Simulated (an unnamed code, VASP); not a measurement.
**Two plane-wave programs on MoS2**

The input INCAR:

```
PREC = Accurate
ENCUT = 400
EDIFF = 1E-6
ISMEAR = 0
SIGMA = 0.04
LREAL = False
LASPH = True
NELM = 120
ALGO = Normal
ISIF = 2
LWAVE = False
LCHARG = False
LDIPOL = True
IDIPOL = 3
DIPOL = 0.5 0.5 0.377
GGA = PS
IVDW = 13
NBANDS = 20
GGA_COMPAT = False
NELMDL = -8
```

File KPOINTS:

```
Automatic mesh
0
Gamma
  12 12 1
```

POSCAR

```
MoS2
1.0
    3.1573229138      0.0000000000      0.0000000000
   -1.5786614569      2.7343218514      0.0000000000
    0.0000000000      0.0000000000     24.5200000000
S Mo
2 1
Direct
    0.6666666667      0.3333333333      0.3141242811
    0.6666666667      0.3333333333      0.4404944437
    0.3333333333      0.6666666667      0.3773023741
```

Input for the unnamed code:

```yaml
crystal:
  lattice:
    - [3.1573229138, 0.0, 0.0]
    - [-1.5786614569, 2.7343218514, 0.0]
    - [0.0, 0.0, 24.52]
  atoms:
    - { symbol: S, position: [0.6666666667, 0.3333333333, 0.3141242811] }
    - { symbol: Mo, position: [0.3333333333, 0.6666666667, 0.3773023741] }
    - { symbol: S, position: [0.6666666667, 0.3333333333, 0.4404944437] }
basis:
  ecutwfc: 420
kpoints:
  mp_grid: { grid: [12, 12, 1] }
hamiltonian:
  xc: pbesol
  dispersion: d4
  pseudopotentials: { kind: paw, paw: { folder: soft_1 } }
scf:
  occupations: { method: gaussian, width: 0.04 }
  n_extra_bands: 7
  max_iter: 160
output:
  forces: true
  eigenvalues: true
  write_density: true
  write_potential: true
  elf: true
  volumetric_format: npy
efield:
  axis: 3
  dipole_correction: true
```

Alike in both runs: task single point; functional PBEsol; dispersion D4; k mesh 12 × 12 × 1; occupations gaussian, width 0.04 eV; no spin polarisation.

|  | VASP | unnamed code |
| --- | --- | --- |
| version | VASP 6.6.1 | unnamed code |
| potentials or method | VASP PAW PBE potentials, release 64 (S, Mo_sv), cutoff 400 eV | scalar-relativistic, plane waves, PAW |
| valence electrons in the cell | 26 | 26 |

The unnamed code gave:

* gap on the k mesh at the Fermi level (eV): 1.72
* least direct gap on the mesh (eV): 1.74
* rms of the force components (eV/Å): 0.009

What did VASP give for the same quantities?

gap on the k mesh at the Fermi level (eV): 1.73; least direct gap on the mesh (eV): 1.74; rms of the force components (eV/Å): 0.009.

VASP's potentials were made for PBE, not for PBEsol, and the unnamed code warns of the same on its side.

How long it took:

- unnamed code: 4.2 s of wall time on 2 threads of an Intel Xeon Platinum 8488C (Sapphire Rapids), started by `dft run input.yaml --threads 2 --pin off --max-ram 5120MiB --backend cpu --events-out ev --progress --plain --runs-dir out`.

Each time is that of a single run on a shared host, so it is rough. A run may also have computed things that aren't shown. The unnamed code was a development build. These times show the scale of the cost.
